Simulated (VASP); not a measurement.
Runs of VASP 6.6.1 on La. The structure is that of space group P6_3/mmc (No. 194), or close to it. The cells are those of the table. 

| level | U | cell | cutoff (eV) | second try | gap on the mesh (eV) | pressure (GPa) |
| --- | --- | --- | --- | --- | --- | --- |
| PBEsol | - | a = 3.551, b = 3.551, c = 10.868 Å, angles 90.0, 90.0, 120.0°, 4 atoms | 520 | - | none | 4.7 |
| PBEsol | - | a = 3.478, b = 3.478, c = 11.149 Å, angles 90.0, 90.0, 120.0°, 4 atoms | 520 | - | none | 5.2 |
| PBEsol+U | La f U = 8.0 eV | a = 3.661, b = 3.661, c = 10.306 Å, angles 90.0, 90.0, 120.0°, 4 atoms | 500 | - | none | (c) |
| PBEsol | - | a = 3.808, b = 3.808, c = 11.149 Å, angles 90.0, 90.0, 120.0°, 4 atoms | 500 | not_converged | none | -0.5 |
| PBEsol | - | a = 3.515, b = 3.515, c = 11.149 Å, angles 90.0, 90.0, 120.0°, 4 atoms | 520 | - | none | 4.4 |
| PBEsol | - | a = 3.588, b = 3.588, c = 10.587 Å, angles 90.0, 90.0, 120.0°, 4 atoms | 520 | - | none | 5.0 |
| PBEsol | - | a = 3.515, b = 3.515, c = 10.868 Å, angles 90.0, 90.0, 120.0°, 4 atoms | 520 | - | none | (b) |
| PBEsol | - | a = 3.808, b = 3.808, c = 12.554 Å, angles 90.0, 90.0, 120.0°, 4 atoms | 520 | - | none | (a) |

Alike in all rows: task single point; potentials or basis VASP PAW PBE potentials, release 64 (La); no spin polarisation; k mesh 12 × 12 × 4; smearing gaussian 0.15 eV.

Q: Fill in the values left out.

A: (a) -3.1; (b) 5.4; (c) 9.4.

Caveats: the PAW data sets were made with another functional, which shifts forces and pressure a little; spin-orbit coupling is left out, which moves the levels of the heavy elements; the cell stands under pressure (at least some runs); the stress differs along the axes, from 6 to 16 GPa (at least some runs); U without spin polarisation on a metal has little footing (at least some runs); the U is typed as a test and isn't derived for this compound (at least some runs); the stress differs along the axes, from 3 to 9 GPa (at least some runs).

A k mesh can miss the band edges, and the runs leave out spin-orbit coupling on La.

A gap of «none» marks levels without a gap at the run's occupations.

Wall-clock times with 4 atoms in the input: PBEsol+U single point, 4.3 min on one MPI rank; PBEsol single point (7 runs), 2 to 21 min each on 1 to 4 MPI ranks. They ran on various Intel Xeon processors. Launch command of the longest: `mpirun -np 1 vasp_std > vasp.out`. This isn't a like-for-like benchmark. The hosts were shared with other jobs, which can slow a run.
